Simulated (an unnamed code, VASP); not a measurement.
# ZnGe3 in VASP and in the unnamed code

Contents of INCAR:

```
ALGO = Normal
EDIFF = 1E-6
ENCUT = 520
GGA = PE
ISIF = 2
ISMEAR = 0
LASPH = True
LCHARG = False
LREAL = False
LWAVE = False
NBANDS = 35
NELM = 80
PREC = Accurate
SIGMA = 0.1
```

File KPOINTS:

```
k-points
0
Gamma
  18 18 6
```

File POSCAR:

```
ZnGe3
1.0
    2.9631412730      0.0000000000      0.0000000000
   -1.4815706365      2.5661556174      0.0000000000
    0.0000000000      0.0000000000      9.7650049738
Zn Ge
1 3
Direct
    0.0000000000      0.0000000000      0.0000000000
    0.3333333333      0.6666666667      0.2384799063
    0.0000000000      0.0000000000      0.5000000000
    0.3333333333      0.6666666667      0.7615200937
```

Input for the unnamed code:

```yaml
crystal:
  lattice:
    - [2.963141273, 0.0, 0.0]
    - [-1.4815706365, 2.5661556174, 0.0]
    - [0.0, 0.0, 9.7650049738]
  atoms:
    - { symbol: Zn, position: [0.0, 0.0, 0.0] }
    - { symbol: Ge, position: [0.3333333333, 0.6666666667, 0.2384799063] }
    - { symbol: Ge, position: [0.0, 0.0, 0.5] }
    - { symbol: Ge, position: [0.3333333333, 0.6666666667, 0.7615200937] }
basis:
  ecutwfc: 420
kpoints:
  mp_grid: { grid: [18, 18, 6] }
  band_path:
    path:
      - [[0.0, 0.0, 0.0], [0.5, 0.0, 0.0], [0.33333333, 0.33333333, 0.0], [0.0, 0.0, 0.0], [0.0, 0.0, 0.5], [0.5, 0.0, 0.5], [0.33333333, 0.33333333, 0.5], [0.0, 0.0, 0.5]]
      - [[0.5, 0.0, 0.5], [0.5, 0.0, 0.0]]
      - [[0.33333333, 0.33333333, 0.5], [0.33333333, 0.33333333, 0.0]]
    npoints: 14
hamiltonian:
  xc: pbe
scf:
  occupations: { method: gaussian, width: 0.1 }
  n_extra_bands: 10
output:
  forces: true
  stress: true
  eigenvalues: true
  populations: true
  dos: { projected: true, de: 0.02, nscf_kmesh: { grid: [22, 22, 8] } }
  bader: true
  write_density: true
  write_potential: true
  elf: true
  volumetric_format: npy
```

Alike in both runs: task single point; functional PBE; k mesh 18 × 18 × 6; occupations gaussian, width 0.1 eV; no spin polarisation.

```csv
,VASP,unnamed code
version,VASP 6.6.1,unnamed code
potentials or method,"VASP PAW PBE potentials, release 64 (Zn, Ge_d)","scalar-relativistic, plane waves, PAW"
plane-wave cutoff (eV),520,420
valence electrons in the cell,54,54
```

```tsv
	VASP	unnamed code	unnamed code less VASP
gap on the k mesh at the Fermi level (eV)	none	none	-
pressure (GPa)	0.1	0.0	-0.06
```

A gap of «none» marks a metal or a gap that the smearing closes.

Cost of the runs:

- unnamed code: 113 s of wall time on 1 thread of an Intel Xeon at 2.7 GHz, started by `dft run input.yaml --threads 1 --pin off --max-ram 2560MiB --backend cpu --events-out ev --progress --plain --runs-dir out`.

Each time is that of a single run on a shared host, so it is rough. A time includes anything else that the run computed. The unnamed code was a development build.
